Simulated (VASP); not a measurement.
# TaTeS in VASP: a series of runs

The runs below take TaTeS through single point, with PBE+D3(BJ).

All numbers are computed with VASP 6.6.1; they aren't measurements. Logs are shortened: lines on timing, memory, paths and dates and some standing lists are left out, and cuts for length are marked.

## (1) The cell of the first run

The cell holds a slab with vacuum, 3 atoms: a = 3.486 Å, b = 3.486 Å, c = 32.000 Å, α = 90.00°, β = 90.00°, γ = 120.00°.

## (2) Single point, PBE+D3(BJ)

File INCAR:

```
SYSTEM = TaTeS
PREC     = Accurate       ! precision mode
ENCUT    = 400            ! plane-wave cutoff, eV
EDIFF    = 1E-6           ! SCF threshold, eV
ISMEAR   = 0              ! smearing method
SIGMA    = 0.1            ! smearing width, eV
LREAL    = .False.        ! projectors in reciprocal space
LASPH    = .True.         ! aspherical terms in the spheres
NELM     = 120            ! most SCF steps
ALGO     = Normal         ! electronic algorithm
ISIF     = 2              ! what is computed and relaxed
LWAVE    = .False.        ! write WAVECAR
LCHARG   = .False.        ! write CHGCAR
LDIPOL   = .True.       
IDIPOL   = 3            
DIPOL    = 0.5 0.5 0.500
GGA      = PE             ! functional
IVDW     = 12             ! dispersion correction
NBANDS   = 18             ! bands
GGA_COMPAT= .False.      
NELMDL   = -8
```

File KPOINTS:

```
Automatic mesh
0
Gamma
  6 6 1
  0 0 0
```

File POSCAR:

```
TaTeS
1.0
    3.4862894916      0.0000000000      0.0000000000
   -1.7431447458      3.0192152646      0.0000000000
    0.0000000000      0.0000000000     32.0000000000
Ta S Te
1 1 1
Direct
    0.0000000000      0.0000000000      0.5055812398
    0.3333333333      0.6666666667      0.5499351409
    0.3333333333      0.6666666667      0.4444836192
```

Potentials or basis: VASP PAW PBE potentials, release 64 (Ta_pv, S, Te).

Command:

```sh
cat potpaw_PBE.64/Ta_pv/POTCAR potpaw_PBE.64/S/POTCAR potpaw_PBE.64/Te/POTCAR > POTCAR
mpirun -np 1 vasp_std > vasp.out
```

OUTCAR:

```text
SYSTEM = TaTeS
   PREC = Accurate
   ENCUT = 400
   EDIFF = 1E-6
   ISMEAR = 0
   LREAL = .False.
   LASPH = .True.
   NELM = 120
   ISIF = 2
   GGA = PE
   IVDW = 12
   NELMDL = -8
 IVDW          = 12

 ion  position               nearest neighbor table
   1  0.000  0.000  0.506-   2 2.46   2 2.46   2 2.46   3 2.81   3 2.81   3 2.81
   2  0.333  0.667  0.550-   1 2.46   1 2.46   1 2.46
   3  0.333  0.667  0.444-   1 2.81   1 2.81   1 2.81

  LATTYP: Found a hexagonal cell.
 ALAT       =     3.4862894916
 C/A-ratio  =     9.1788131987

  Lattice vectors:

 A1 = (   3.4862894916,   0.0000000000,   0.0000000000)
 A2 = (  -1.7431447458,   3.0192152646,   0.0000000000)
 A3 = (   0.0000000000,   0.0000000000,  32.0000000000)

Analysis of symmetry for initial positions (statically):
=====================================================================
 Subroutine PRICEL returns:
 Original cell was already a primitive cell.

 Routine SETGRP: Setting up the symmetry group for a
 hexagonal supercell.

 Subroutine GETGRP returns: Found  6 space group operations
 (whereof  6 operations were pure point group operations)
 out of a pool of 24 trial point group operations.

The static configuration has the point symmetry C_3v.

Analysis of symmetry for dynamics (positions and initial velocities):
=====================================================================
 Subroutine PRICEL returns:
 Original cell was already a primitive cell.

 Routine SETGRP: Setting up the symmetry group for a
 hexagonal supercell.

 Subroutine GETGRP returns: Found  6 space group operations
 (whereof  6 operations were pure point group operations)
 out of a pool of 24 trial point group operations.

The dynamic configuration has the point symmetry C_3v.

 Subroutine INISYM returns: Found  6 space group operations
 (whereof  6 operations are pure point group operations),
 and found     1 'primitive' translations

----------------------------------------------------------------------------------------

                                     Primitive cell

  volume of cell :     336.8275

  direct lattice vectors                    reciprocal lattice vectors
     3.486289492  0.000000000  0.000000000     0.286837912  0.165605946  0.000000000
    -1.743144746  3.019215265  0.000000000     0.000000000  0.331211892  0.000000000
     0.000000000  0.000000000 32.000000000     0.000000000  0.000000000  0.031250000

[... 71 lines left out ...]
   IBRION =     -1    ionic relax: 0-MD 1-quasi-New 2-CG
   NFREE  =      0    steps in history (QN), initial steepest desc. (CG)
   ISIF   =      2    stress and relaxation
   ISYM   =      2    0-nonsym 1-usesym 2-fastsym
   POTIM  = 0.5000    time-step for ionic-motion
   TEBEG  =    0.0;   TEEND  =   0.0 temperature during run
   PSTRESS=    0.0 pullay stress
   NELECT =      23.0000    total number of electrons
   NUPDOWN=      -1.0000    fix difference up-down
   EMIN   =  10.00;   EMAX   =-10.00  energy-range for DOS
   EFERMI =   0.00;   METHOD = LEGACY
   ISMEAR =     0;   SIGMA  =   0.10  broadening in eV -4-tet -1-fermi 0-gaus
   EFERMI_NEDOS =   21; number of points for ismear=-14 and -15
   IALGO  =     38    algorithm
   IMIX   =      4    mixing-type and parameters
     AMIX     =   0.40;   BMIX     =  1.00
     AMIX_MAG =   1.60;   BMIX_MAG =  1.00
  volume/ion in A,a.u.               =     112.28       757.67
  Fermi-wavevector in a.u.,A,eV,Ry     =   0.669137  1.264485  6.091928  0.447744
  Thomas-Fermi vector in A             =   1.744261
   LORBIT       =      0    0 simple, 1 ext, 2 COOP (PROOUT), +10 PAW based schemes
   GGA     = PE    functional components
   LHFCALC =     F    Hartree Fock is set to
   AEXX    =    0.0000 exact exchange contribution
   IVDW    =    12    specifies the selected vdW correction
   LEPSILON=     F    determine dielectric tensor
   LRPA    =     F    only Hartree local field effects (RPA)
 non-spin polarized calculation
 Gauss-broadening in eV      SIGMA  =   0.10
  energy-cutoff  :      400.00
  volume of cell :      336.83
 maximum number of plane-waves:      6165
 NGX is ok and might be reduce to    24
   NGX = 11   NGY = 11   NGZ =105

 number of electron      22.9999997 magnetization

 dipolmoment           0.000000      0.000000      0.033821 electrons x Angstroem

 Free energy of the ion-electron system (eV)
  ---------------------------------------------------
  ext. energy  EPLUGINS =         0.00000000
  ---------------------------------------------------
  free energy    TOTEN  =       -21.06658076 eV

  energy without entropy =      -21.03912428  energy(sigma->0) =      -21.05285252

 E-fermi :  -2.8336     XC(G=0):  -2.4569

 val. band max:       -2.8451986843   @ k =   0.3333   0.1667   0.0000
 cond. band min:      -2.8101687466   @ k =   0.1667   0.1667   0.0000
 fundamental gap:      0.0350299378
 Fermi energy:        -2.8336292468

 k-point     1 :       0.0000    0.0000    0.0000
  band No.  band energies     occupation
      1     -37.5481      2.00000
      2     -37.4698      2.00000
      3     -37.4698      2.00000
      4     -16.6519      2.00000
      5     -14.9297      2.00000
      6      -8.4199      2.00000
[... 124 lines left out ...]
      5     -12.9896      2.00000
      6      -7.7309      2.00000
[... 10 lines left out ...]
     17       2.2786      0.00000
     18       3.3211      0.00000

------------------------ aborting loop because EDIFF is reached ----------------------------------------

 vacuum level on the upper side and lower side of the slab       (xc-potential included)         0.278        -0.292

 Edisp (eV)   -0.98100

 E8    (eV) :    -0.4738

  FORCE on cell =-STRESS in cart. coord.  units (eV):
  Direction    XX          YY          ZZ          XY          YZ          ZX
  --------------------------------------------------------------------------------------
  -------------------------------------------------------------------------------------
  Total      -0.00766    -0.00766     0.02942     0.00000     0.00000     0.00000
  in kB      -0.03643    -0.03643     0.13994     0.00000     0.00000     0.00000
  external pressure =        0.02 kB  Pullay stress =        0.00 kB

 VOLUME and BASIS-vectors are now :
 -----------------------------------------------------------------------------
  energy-cutoff  :      400.00
  volume of cell :      336.83
      direct lattice vectors                 reciprocal lattice vectors
     3.486289492  0.000000000  0.000000000     0.286837912  0.165605946  0.000000000
    -1.743144746  3.019215265  0.000000000     0.000000000  0.331211892  0.000000000
     0.000000000  0.000000000 32.000000000     0.000000000  0.000000000  0.031250000

 POSITION                                       TOTAL-FORCE (eV/Angst)
 -----------------------------------------------------------------------------------
      0.00000      0.00000     16.17860        -0.000000      0.000000      0.008262
     -0.00000      2.01281     17.59792         0.000000     -0.000000      0.010677
     -0.00000      2.01281     14.22348        -0.000000      0.000000     -0.018939
 -----------------------------------------------------------------------------------
    total drift:                                0.000000     -0.000000     -0.000294

  FREE ENERGIE OF THE ION-ELECTRON SYSTEM (eV)
  ---------------------------------------------------
  free  energy   TOTEN  =       -22.0475842104 eV

  energy  without entropy=      -22.0201277291  energy(sigma->0) =      -22.03385597

 vacuum level on the upper side and lower side of the slab         2.518         1.936
```

OSZICAR:

```text
N       E                     dE             d eps       ncg     rms          rms(c)
DAV:   1     0.115359269982E+03    0.11536E+03   -0.86006E+03   324   0.723E+02
DAV:   2    -0.914415668339E+01   -0.12450E+03   -0.12276E+03   334   0.162E+02
DAV:   3    -0.219536201599E+02   -0.12809E+02   -0.12722E+02   374   0.520E+01
[... 17 lines left out ...]
DAV:  21    -0.210665410606E+02   -0.45547E-04   -0.12021E-06   266   0.348E-03    0.268E-03
DAV:  22    -0.210665695116E+02   -0.28451E-04   -0.52984E-07   248   0.253E-03    0.142E-03
DAV:  23    -0.210665740402E+02   -0.45285E-05   -0.12821E-07   256   0.118E-03    0.626E-04
DAV:  24    -0.210665801081E+02   -0.60680E-05   -0.17355E-07   236   0.121E-03    0.285E-04
DAV:  25    -0.210665807617E+02   -0.65358E-06   -0.56086E-09   200   0.327E-04
   1 F= -.22047584E+02 E0= -.22033856E+02  d E =-.274565E-01
```

Wall time 48 s (1 thread of Intel Xeon 8259CL, shared host); peak memory 0.35 GiB.

What came out:

| Quantity | Value |
| --- | --- |
| Free energy | -22.0476 eV |
| Largest force | 0.019 eV/Å |
| Band gap on the k mesh | zero (an odd number of electrons rules out a gap without spin polarisation) |
| Dispersion energy per atom | -0.327 eV |

Forces in eV/Å, atoms in the order of the input:
```
Ta   0.000  0.000  0.008
S    0.000  0.000  0.011
Te   0.000  0.000 -0.019
```

Caveat: spin-orbit coupling is left out, which moves the levels of the heavy elements; an odd number of electrons without spin polarisation forces a metal; a magnetic or distorted state may lie lower.

## (3) Single point, PBE+D3(BJ)

This run uses another cell than the first one.

File INCAR:

```
  PREC = Accurate
  ENCUT = 400
  EDIFF = 1E-6
  ISMEAR = 0
  SIGMA = 0.1
  LREAL = False
  LASPH = True
  NELM = 120
  ALGO = Normal
  ISIF = 2
  LWAVE = False
  LCHARG = True
  LDIPOL = True
  IDIPOL = 3
  DIPOL = 0.5 0.5 0.500
  GGA = PE
  IVDW = 12
  LELF = True
  LVHAR = True
  LVACPOTAV = True
  NBANDS = 18
  GGA_COMPAT = False
  NELMDL = -8
```

File KPOINTS:

```
Automatic mesh
0
Gamma
  6 6 1
```

File POSCAR:

```
TaTeS
1.0
    3.7544432000      0.0000000000      0.0000000000
   -1.8772216000      3.2514431883      0.0000000000
    0.0000000000      0.0000000000     32.0000000000
Ta S Te
1 1 1
Direct
    0.0000000000      0.0000000000      0.5000000000
    0.3333333333      0.6666666667      0.5550742671
    0.3333333333      0.6666666667      0.4449257329
```

Potentials or basis: VASP PAW PBE potentials, release 64 (Ta_pv, S, Te).

Command:

```sh
cat potpaw_PBE.64/Ta_pv/POTCAR potpaw_PBE.64/S/POTCAR potpaw_PBE.64/Te/POTCAR > POTCAR
mpirun -np 1 vasp_std > vasp.out
```

Run time: 37 s. Hardware: 1 thread of Intel Xeon 8259CL, shared host; peak memory 0.34 GiB.

It converged, with:

```
Free energy                : -20.8449 eV
Largest force              : 3.422 eV/Å
Band gap on the k mesh     : zero (an odd number of electrons rules out a gap without spin polarisation)
Dispersion energy per atom : -0.276 eV
```

Forces in eV/Å, atoms in the order of the input:
```
Ta   0.000  0.000  3.422
S    0.000  0.000 -3.106
Te   0.000  0.000 -0.315
```

Levels at points of the mesh, in eV from the Fermi level:
| k point | band 7 | band 8 | band 9 | band 10 | band 11 | band 12 | band 13 | band 14 | band 15 | band 16 |
| --- | --- | --- | --- | --- | --- | --- | --- | --- | --- | --- |
| (0.00, 0.00, 0.00) | -1.75 | -1.75 | -1.23 | -0.93 | -0.93 | 0.58 | 1.95 | 1.95 | 3.21 | 3.21 |
| (0.50, 0.00, 0.00) | -3.39 | -3.03 | -2.17 | -1.27 | -1.05 | -0.30 | 2.13 | 2.33 | 3.29 | 3.65 |

Caveat: spin-orbit coupling is left out, which moves the levels of the heavy elements; an odd number of electrons without spin polarisation forces a metal; a magnetic or distorted state may lie lower.

(Part 1 of 2 ends here.)

The gap in the log of VASP goes by the Fermi energy; the results here count the filled bands.